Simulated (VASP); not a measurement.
# Si (a cell with a defect) in VASP: single point with PBE

Aim: the single point of Si (a cell with a defect) with PBE.

Program: VASP 6.6.1. These are calculated values, not measurements. Logs are shortened: lines on timing, memory, paths and dates and some standing lists are left out, and cuts for length are marked.

## Step 1: The cell of the first run

The cell holds a defect, 17 atoms: a = 7.679 Å, b = 7.679 Å, c = 7.679 Å, α = 60.00°, β = 60.00°, γ = 60.00°.

## Step 2: Single point, PBE

File INCAR:

```
PREC = Accurate
ENCUT = 400
EDIFF = 1E-6
ISMEAR = 0
SIGMA = 0.05
LREAL = False
LASPH = True
NELM = 120
ALGO = Normal
ISIF = 2
LWAVE = False
LCHARG = False
GGA = PE
NBANDS = 48
GGA_COMPAT = False
```

File KPOINTS:

```
Automatic mesh
0
Gamma
  2 2 2
```

File POSCAR:

```
Si
1.0
    0.0000000000      5.4300000000      5.4300000000
    5.4300000000      0.0000000000      5.4300000000
    5.4300000000      5.4300000000      0.0000000000
Si
17
Direct
   -0.0045557090      0.0088437385     -0.0023693370
    0.1232996317      0.1351086556      0.1233036832
    0.0015980663      0.0065665746      0.4957116943
    0.1233076427      0.1350744936      0.6178890424
    0.0020513812      0.5075701657     -0.0064368324
    0.1234759669      0.6283639963      0.1238551565
    0.0020029466      0.5075139963      0.4963578269
    0.1265381215      0.6329955801      0.6199460405
    0.5030301105      0.0087827808     -0.0025936464
    0.6269991713      0.1286089319      0.1221253223
    0.5029402394      0.0086680479      0.4906240331
    0.6291808471      0.1349850829      0.6177123389
    0.5043897790      0.4972857274     -0.0010682320
    0.6295577348      0.6283953039      0.1235387661
    0.5001057090      0.5074421731      0.4960143646
    0.6295312155      0.6283872007      0.6181061694
    0.3770759669      0.8775442910      0.8726803867
```

Potentials or basis: VASP PAW PBE potentials, release 64 (Si).

The run is started by

```
$ cat potpaw_PBE.64/Si/POTCAR > POTCAR
$ mpirun -np 1 vasp_std > vasp.out
```

OUTCAR:

```text
PREC = Accurate
   ENCUT = 400
   EDIFF = 1E-6
   ISMEAR = 0
   LREAL = False
   LASPH = True
   NELM = 120
   ISIF = 2
   GGA = PE

 ion  position               nearest neighbor table
   1  0.995  0.009  0.998-  10 2.31   4 2.38   2 2.38   6 2.39  17 2.39
   2  0.123  0.135  0.123-   3 2.34   5 2.34   9 2.38   1 2.38  17 2.76
   3  0.002  0.007  0.496-   4 2.34   2 2.34  12 2.34   8 2.34
   4  0.123  0.135  0.618-   3 2.34   7 2.34  11 2.38   1 2.38  17 2.76
   5  0.002  0.508  0.994-   2 2.34  14 2.34   6 2.34   8 2.34
   6  0.123  0.628  0.124-   7 2.34   5 2.34   1 2.39  13 2.39  17 2.73
   7  0.002  0.508  0.496-   4 2.34  16 2.34   6 2.34   8 2.34
   8  0.127  0.633  0.620-  15 2.34   3 2.34   7 2.34   5 2.34
   9  0.503  0.009  0.997-  10 2.31  12 2.38   2 2.38  14 2.39  17 2.39
  10  0.627  0.129  0.122-   1 2.31  11 2.31   9 2.31  13 2.31
  11  0.503  0.009  0.491-  10 2.31   4 2.38  12 2.38  16 2.38  17 2.40
  12  0.629  0.135  0.618-   3 2.34  15 2.34  11 2.38   9 2.38  17 2.77
  13  0.504  0.497  0.999-  10 2.31  17 2.38  16 2.39  14 2.39   6 2.39
  14  0.630  0.628  0.124-  15 2.34   5 2.34   9 2.39  13 2.39  17 2.73
  15  0.500  0.507  0.496-  12 2.34  16 2.34  14 2.34   8 2.34
  16  0.630  0.628  0.618-  15 2.34   7 2.34  11 2.38  13 2.39  17 2.74
  17  0.377  0.878  0.873-  13 2.38   1 2.39   9 2.39  11 2.40   6 2.73  14 2.73  16 2.74   2 2.76
                             4 2.76  12 2.77

  LATTYP: Found a face centered cubic cell.
 ALAT       =    10.8600000000

  Lattice vectors:

 A1 = (   0.0000000000,   5.4300000000,   5.4300000000)
 A2 = (   5.4300000000,   0.0000000000,   5.4300000000)
 A3 = (   5.4300000000,   5.4300000000,   0.0000000000)

Analysis of symmetry for initial positions (statically):
=====================================================================
 Subroutine PRICEL returns:
 Original cell was already a primitive cell.

 Routine SETGRP: Setting up the symmetry group for a
 face centered cubic supercell.

 Subroutine GETGRP returns: Found  1 space group operations
 (whereof  1 operations were pure point group operations)
 out of a pool of 48 trial point group operations.

The static configuration has the point symmetry C_1 .

Analysis of symmetry for dynamics (positions and initial velocities):
=====================================================================
 Subroutine PRICEL returns:
 Original cell was already a primitive cell.

 Routine SETGRP: Setting up the symmetry group for a
 face centered cubic supercell.

 Subroutine GETGRP returns: Found  1 space group operations
[... 123 lines left out ...]
   ISYM   =      2    0-nonsym 1-usesym 2-fastsym
   POTIM  = 0.5000    time-step for ionic-motion
   TEBEG  =    0.0;   TEEND  =   0.0 temperature during run
   PSTRESS=    0.0 pullay stress
   NELECT =      68.0000    total number of electrons
   NUPDOWN=      -1.0000    fix difference up-down
   EMIN   =  10.00;   EMAX   =-10.00  energy-range for DOS
   EFERMI =   0.00;   METHOD = LEGACY
   ISMEAR =     0;   SIGMA  =   0.05  broadening in eV -4-tet -1-fermi 0-gaus
   EFERMI_NEDOS =   21; number of points for ismear=-14 and -15
   IALGO  =     38    algorithm
   IMIX   =      4    mixing-type and parameters
     AMIX     =   0.40;   BMIX     =  1.00
     AMIX_MAG =   1.60;   BMIX_MAG =  1.00
  volume/ion in A,a.u.               =      18.84       127.11
  Fermi-wavevector in a.u.,A,eV,Ry     =   0.976715  1.845724 12.979587  0.953973
  Thomas-Fermi vector in A             =   2.107356
   LORBIT       =      0    0 simple, 1 ext, 2 COOP (PROOUT), +10 PAW based schemes
   GGA     = PE    functional components
   LHFCALC =     F    Hartree Fock is set to
   AEXX    =    0.0000 exact exchange contribution
   IVDW    =     0    specifies the selected vdW correction
   LEPSILON=     F    determine dielectric tensor
   LRPA    =     F    only Hartree local field effects (RPA)
 non-spin polarized calculation
 Gauss-broadening in eV      SIGMA  =   0.05
  energy-cutoff  :      400.00
  volume of cell :      320.21
 maximum number of plane-waves:      5817
   NGX = 25   NGY = 25   NGZ = 25

 number of electron      67.9999999 magnetization

 Free energy of the ion-electron system (eV)
  ---------------------------------------------------
  ext. energy  EPLUGINS =         0.00000000
  ---------------------------------------------------
  free energy    TOTEN  =       -87.98472434 eV

  energy without entropy =      -87.97473688  energy(sigma->0) =      -87.97973061

 E-fermi :   6.9109     XC(G=0):  -9.6745

 val. band max:        6.6873405201   @ k =   0.0000   0.0000   0.0000
 cond. band min:       6.9265883786   @ k =   0.5000   0.5000   0.0000
 fundamental gap:      0.2392478585
 Fermi energy:         6.9108531174

 k-point     1 :       0.0000    0.0000    0.0000
  band No.  band energies     occupation
      1      -6.3183      2.00000
      2      -3.7747      2.00000
      3      -3.6309      2.00000
      4      -3.6253      2.00000
      5      -3.6245      2.00000
      6      -2.8082      2.00000
[... 381 lines left out ...]
     45      10.1183      0.00000
     46      10.1336      0.00000
 [bands above 46 left out]

------------------------ aborting loop because EDIFF is reached ----------------------------------------

  FORCE on cell =-STRESS in cart. coord.  units (eV):
  Direction    XX          YY          ZZ          XY          YZ          ZX
  --------------------------------------------------------------------------------------
  -------------------------------------------------------------------------------------
  Total       10.6548518     10.6559181     10.6534679     -0.0444455     -0.0120222      0.0173207
  in kB       53.3124340     53.3177692     53.3055096     -0.2223870     -0.0601541      0.0866657
  external PRESSURE =      53.3119043 kB  Pullay stress =       0.0000000 kB

 VOLUME and BASIS-vectors are now :
 -----------------------------------------------------------------------------
  energy-cutoff  :      400.00
  volume of cell :      320.21
      direct lattice vectors                 reciprocal lattice vectors
     0.000000000  5.430000000  5.430000000    -0.092081031  0.092081031  0.092081031
     5.430000000  0.000000000  5.430000000     0.092081031 -0.092081031  0.092081031
     5.430000000  5.430000000  0.000000000     0.092081031  0.092081031 -0.092081031

 POSITION                                       TOTAL-FORCE (eV/Angst)
 -----------------------------------------------------------------------------------
      5.46516     10.82240      5.45328        -0.005435      0.007160     -0.008729
      1.40318      1.33906      1.40316        -0.001707     -0.002792      0.003979
      2.72737      2.70039      0.04433        -0.002084      0.000364     -0.003640
      4.08859      4.02470      1.40302         0.002957      0.001779      0.002332
      8.15115      5.40619      2.76724         0.007196      0.003145     -0.000878
      4.08455      1.34301      4.08249        -0.005809      0.004322     -0.000033
[... 9 lines left out ...]
      6.76846      6.77467      6.83050         0.003163      0.004890     -0.005838
      9.50372      6.78618      6.81259         0.018178     -0.021449      0.033945
 -----------------------------------------------------------------------------------
    total drift:                                0.000245     -0.000238      0.000040

  FREE ENERGIE OF THE ION-ELECTRON SYSTEM (eV)
  ---------------------------------------------------
  free  energy   TOTEN  =       -87.9847243436 eV

  energy  without entropy=      -87.9747368788  energy(sigma->0) =      -87.97973061
```

OSZICAR:

```text
N       E                     dE             d eps       ncg     rms          rms(c)
DAV:   1     0.141423465958E+03    0.14142E+03   -0.22424E+04   768   0.947E+02
DAV:   2    -0.763207597537E+02   -0.21774E+03   -0.20616E+03   928   0.158E+02
DAV:   3    -0.893188156162E+02   -0.12998E+02   -0.12687E+02   984   0.347E+01
DAV:   4    -0.895916359870E+02   -0.27282E+00   -0.27175E+00   960   0.621E+00
DAV:   5    -0.895980813058E+02   -0.64453E-02   -0.64424E-02   952   0.905E-01    0.146E+01
DAV:   6    -0.884433690796E+02    0.11547E+01   -0.86260E-01   896   0.277E+00    0.887E+00
DAV:   7    -0.879751272697E+02    0.46824E+00   -0.12351E+00   880   0.325E+00    0.818E-01
DAV:   8    -0.879821412684E+02   -0.70140E-02   -0.59450E-02   896   0.875E-01    0.415E-01
DAV:   9    -0.879836962116E+02   -0.15549E-02   -0.55629E-03   896   0.252E-01    0.186E-01
DAV:  10    -0.879845306408E+02   -0.83443E-03   -0.97693E-04   896   0.107E-01    0.810E-02
DAV:  11    -0.879847105866E+02   -0.17995E-03   -0.22229E-04   896   0.550E-02    0.177E-02
DAV:  12    -0.879847220707E+02   -0.11484E-04   -0.14211E-05   944   0.139E-02    0.821E-03
DAV:  13    -0.879847243477E+02   -0.22770E-05   -0.36253E-06   872   0.660E-03    0.173E-03
DAV:  14    -0.879847243436E+02    0.41055E-08   -0.22570E-07   576   0.186E-03
   1 F= -.87984724E+02 E0= -.87979731E+02  d E =-.998746E-02
```

Wall time 90 s (1 thread of Intel Xeon (Emerald Rapids), shared host); peak memory 0.34 GiB.

Results:

```
Free energy            : -87.9847 eV
Pressure               : 5.3 GPa
Largest force          : 0.044 eV/Å
Band gap on the k mesh : zero (bands 34 and 35 overlap by 0.26 eV)
```

Forces in eV/Å, atoms in the order of the input:
```
Si  -0.005  0.007 -0.009
Si  -0.002 -0.003  0.004
Si  -0.002  0.000 -0.004
Si   0.003  0.002  0.002
Si   0.007  0.003 -0.001
Si  -0.006  0.004  0.000
Si  -0.003 -0.007  0.001
Si  -0.003  0.006 -0.013
Si  -0.009  0.009 -0.004
Si   0.007 -0.008  0.001
Si  -0.008  0.010 -0.003
Si   0.004 -0.002 -0.008
Si   0.003 -0.002  0.006
Si  -0.005 -0.003 -0.004
Si  -0.002  0.001  0.003
Si   0.003  0.005 -0.006
Si   0.018 -0.021  0.034
```

Caveat: the k points lie up to 0.50 Å⁻¹ apart.

The gap in the log of VASP goes by the Fermi energy; the results here count the filled bands.